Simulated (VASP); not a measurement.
In16P15S (a cell with a defect), 32 atoms in the cell. The cell holds a defect, 32 atoms: a = 10.233 Å, b = 10.233 Å, c = 10.233 Å, α = 109.47°, β = 109.47°, γ = 109.47°. 

```yaml
Program: VASP 6.6.1
Task: single point
Functional: PBE
Potentials_or_basis: VASP PAW PBE potentials, release 64 (In_d, P, S)
Cutoff: 400 eV
k_mesh: 1 × 1 × 1, shifted
Occupations: gaussian, width 0.01 eV
Spin: collinear spin
Fixed_moment: 1 μB
Dipole_correction: no
Further_INCAR_settings: LREAL = Auto; ALGO = Normal; EDIFF = 1e-06; NBANDS = 170
```

Potentials or basis: VASP PAW PBE potentials, release 64 (In_d, P, S).

The run is started by

```sh
$ cat potpaw_PBE.64/In_d/POTCAR potpaw_PBE.64/P/POTCAR potpaw_PBE.64/S/POTCAR > POTCAR
$ mpirun -np 1 vasp_std > vasp.out
```

Hardware: 1 thread of Intel Xeon 8259CL, with other jobs on the host.

Q: How long does it take, and how much memory?

A: It took 15 min on 1 thread of Intel Xeon 8259CL (shared host), peak memory 0.98 GiB. Counts: scf iterations 16, k points 1.
